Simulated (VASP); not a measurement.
Here is a VASP 6.6.1 calculation.

Contents of POSCAR:

```
CmIr2
1.0
    0.0000000000      3.7388793800      3.7388793800
    3.7388793800      0.0000000000      3.7388793800
    3.7388793800      3.7388793800      0.0000000000
Ir Cm
4 2
Direct
    0.6250000000      0.6250000000      0.6250000000
    0.1250000000      0.6250000000      0.6250000000
    0.6250000000      0.6250000000      0.1250000000
    0.6250000000      0.1250000000      0.6250000000
    0.0000000000      0.0000000000      0.0000000000
    0.2500000000      0.2500000000      0.2500000000
```

INCAR.step1

```
ALGO = Normal
EDIFF = 1E-6
ENCUT = 400
GGA = PE
GGA_COMPAT = False
ISIF = 2
ISMEAR = -1
ISPIN = 2
LASPH = True
LCHARG = True
LDAU = True
LDAUJ = 0 0
LDAUL = 2 3
LDAUPRINT = 1
LDAUTYPE = 2
LDAUU = 1.65 4.85
LMAXMIX = 6
LORBIT = 11
LREAL = False
LWAVE = False
MAGMOM = 1 1 1 1 7 7
NBANDS = 49
NEDOS = 2001
NELM = 200
PREC = Accurate
SIGMA = 0.1
```

Contents of KPOINTS.step1:

```
k-points
0
Gamma
  6 6 6
```

INCAR.step2

```
ALGO = Normal
EDIFF = 1E-6
ENCUT = 400
GGA = PE
GGA_COMPAT = False
ICHARG = 11
ISIF = 2
ISMEAR = -5
ISPIN = 2
LASPH = True
LCHARG = False
LDAU = True
LDAUJ = 0 0
LDAUL = 2 3
LDAUPRINT = 1
LDAUTYPE = 2
LDAUU = 1.65 4.85
LMAXMIX = 6
LORBIT = 11
LREAL = False
LWAVE = False
MAGMOM = 1 1 1 1 7 7
NEDOS = 1001
NELM = 200
PREC = Accurate
SIGMA = 0.1
```

Contents of KPOINTS.step2:

```
k-points
0
Gamma
  9 9 9
```

Potentials or basis: VASP PAW PBE potentials, release 64 (Ir, Cm).

Launch:

```bash
$ cat potpaw_PBE.64/Ir/POTCAR potpaw_PBE.64/Cm/POTCAR > POTCAR
$ cp INCAR.step1 INCAR
$ cp KPOINTS.step1 KPOINTS
$ mpirun -np 1 vasp_std > vasp.out
$ cp INCAR.step2 INCAR
$ cp KPOINTS.step2 KPOINTS
$ mpirun -np 1 vasp_std > vasp.out
```

**Question.** Estimate the net moment.

**Answer.** 14.01 μB per cell.

**Question.** Estimate the site moments.

**Answer.** Ir -0.12; Cm +7.00 μB.

Eigenvalues of the final occupation matrices:
```tsv
site	spin	trace	eigenvalues
site 1 d	1	3.59	0.68 0.68 0.73 0.76 0.76
site 1 d	2	3.72	0.69 0.69 0.75 0.80 0.80
site 2 d	1	3.59	0.68 0.68 0.73 0.76 0.76
site 2 d	2	3.72	0.69 0.69 0.75 0.80 0.80
site 3 d	1	3.59	0.68 0.68 0.73 0.76 0.76
site 3 d	2	3.72	0.69 0.69 0.75 0.80 0.80
site 4 d	1	3.59	0.68 0.68 0.73 0.76 0.76
site 4 d	2	3.72	0.69 0.69 0.75 0.80 0.80
site 5 f	1	6.94	0.99 0.99 0.99 0.99 0.99 0.99 0.99
site 5 f	2	0.10	0.01 0.02 0.02 0.02 0.02 0.02 0.02
site 6 f	1	6.94	0.99 0.99 0.99 0.99 0.99 0.99 0.99
site 6 f	2	0.10	0.01 0.02 0.02 0.02 0.02 0.02 0.02
```

Caveat: the magnetic or orbital state may not be the lowest; spin-orbit coupling is left out, which moves the levels of the heavy elements; the U is typed as a test and isn't derived for this compound.

The VASP run behind this (6 atoms in its input) took 17 min on one MPI rank of Intel Xeon Platinum 8259CL (Skylake/Cascade Lake). The host was shared, so the time is rough.
